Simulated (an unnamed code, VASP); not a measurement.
## Pt: VASP beside the unnamed code

```
CELL_PARAMETERS angstrom
0.00000 1.98367 1.98367
1.98367 0.00000 1.98367
1.98367 1.98367 0.00000
ATOMIC_POSITIONS crystal
Pt 0.00000 0.00000 0.00000
```

Alike in both runs: functional PBE; k mesh 8 × 8 × 8; occupations gaussian, width 0.1 eV; no spin polarisation.

The unnamed code relaxed the structure, and its values are those at the end. VASP's run is a single point on that final structure, the one shown.

```csv
,VASP,unnamed code
version,VASP 6.6.1,unnamed code
potentials or method,"VASP PAW PBE potentials, release 64 (Pt)","scalar-relativistic, plane waves, PAW"
plane-wave cutoff (eV),500,420
valence electrons in the cell,10,18
```

|  | VASP | unnamed code | unnamed code less VASP |
| --- | --- | --- | --- |
| gap on the k mesh at the Fermi level (eV) | none | none | - |
| pressure (GPa) | -0.6 | -0.1 | +0.52 |

A gap of «none» marks a metal or a gap that the smearing closes. VASP's potentials hold 10 valence electrons a cell and the unnamed code's 18, so a difference there can come from the potentials and not from the codes.

Neither program's run includes spin-orbit coupling.

Cost of the runs:

|  | VASP | unnamed code |
| --- | --- | --- |
| wall time | not given | 1.1 s |
| run on | 1 core | 2 threads |
| processor | Intel Xeon Platinum 8259CL (Skylake/Cascade Lake) | Intel Xeon Platinum 8581C (Emerald Rapids) |
| launch command | `mpirun -np 1 vasp_std > vasp.out` | `dft run input.yaml --threads 2 --pin off --max-ram 5632MiB --backend cpu --events-out ev --progress --plain --runs-dir out` |

Each time is that of a single run on a shared host, so it is rough. The unnamed code's time covers its whole relaxation, of 5 steps. The unnamed code was a development build.
